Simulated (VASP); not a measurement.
A run of VASP 6.6.1 is set up as follows.

The input POSCAR:

```
GaN
1.0
    3.1831493761      0.0000000000      0.0000000000
   -1.5915746880      2.7566882238      0.0000000000
    0.0000000000      0.0000000000      5.1836252293
Ga N
2 2
Direct
    0.3333333333      0.6666666667     -0.0008868111
    0.6666666667      0.3333333333      0.4991131889
    0.3333333333      0.6666666667      0.3758868111
    0.6666666667      0.3333333333      0.8758868111
```

Contents of INCAR.step1:

```
SYSTEM = GaN
PREC     = Accurate       ! precision mode
ENCUT    = 500            ! plane-wave cutoff, eV
EDIFF    = 1E-8           ! SCF threshold, eV
ISMEAR   = 0              ! smearing method
SIGMA    = 0.01           ! smearing width, eV
LREAL    = .False.        ! projectors in reciprocal space
LASPH    = .True.         ! aspherical terms in the spheres
NELM     = 80             ! most SCF steps
ALGO     = Normal         ! electronic algorithm
LWAVE    = .True.         ! write WAVECAR
LCHARG   = .False.        ! write CHGCAR
```

The input INCAR.step2:

```
SYSTEM = GaN
PREC     = Accurate       ! precision mode
ENCUT    = 500            ! plane-wave cutoff, eV
EDIFF    = 1E-8           ! SCF threshold, eV
ISMEAR   = 0              ! smearing method
SIGMA    = 0.01           ! smearing width, eV
LREAL    = .False.        ! projectors in reciprocal space
LASPH    = .True.         ! aspherical terms in the spheres
NELM     = 1              ! most SCF steps
ALGO     = Exact          ! electronic algorithm
LWAVE    = .True.         ! write WAVECAR
LCHARG   = .False.        ! write CHGCAR
NBANDS   = 48             ! bands
LOPTICS  = .True.         ! frequency-dependent dielectric function
ISTART   = 1
```

The input INCAR.step3:

```
SYSTEM = GaN
PREC     = Accurate       ! precision mode
ENCUT    = 500            ! plane-wave cutoff, eV
EDIFF    = 1E-8           ! SCF threshold, eV
ISMEAR   = 0              ! smearing method
SIGMA    = 0.01           ! smearing width, eV
LREAL    = .False.        ! projectors in reciprocal space
LASPH    = .True.         ! aspherical terms in the spheres
ALGO     = EVGW0          ! electronic algorithm
LWAVE    = .False.        ! write WAVECAR
LCHARG   = .False.        ! write CHGCAR
NELMGW   = 1            
NBANDS   = 48             ! bands
ENCUTGW  = 60             ! cutoff of the response function
NOMEGA   = 48             ! frequency points
PRECFOCK = Fast         
ISTART   = 1            
NBANDSGW = 26
```

Contents of KPOINTS:

```
regular mesh
0
Gamma
  6 6 4
  0 0 0
```

Potentials or basis: VASP PAW LDA potentials, release 64 (Ga_d_GW, N_GW).

Launch:

```sh
$ cat potpaw_LDA.64/Ga_d_GW/POTCAR potpaw_LDA.64/N_GW/POTCAR > POTCAR
$ cp INCAR.step1 INCAR
$ mpirun -np 1 vasp_std > vasp.out
$ cp INCAR.step2 INCAR
$ mpirun -np 1 vasp_std > vasp.out
$ cp INCAR.step3 INCAR
$ mpirun -np 1 vasp_std > vasp.out
```

(1) Predict the quasiparticle gap.

(2) Predict the least direct quasiparticle gap.

(3) Estimate the band gap on the k mesh, mean-field level.

Results:

(1) 3.05 eV.

(2) 3.05 eV.

(3) 1.96 eV, direct.

Caveat: bands, screening cutoff and mesh are small and nothing is extrapolated, so the quasiparticle values aren't converged.

The VASP run behind this (4 atoms in its input) took 11 min of wall time on one MPI rank of Intel Xeon 6975P-C. The host was shared, so the time is rough.
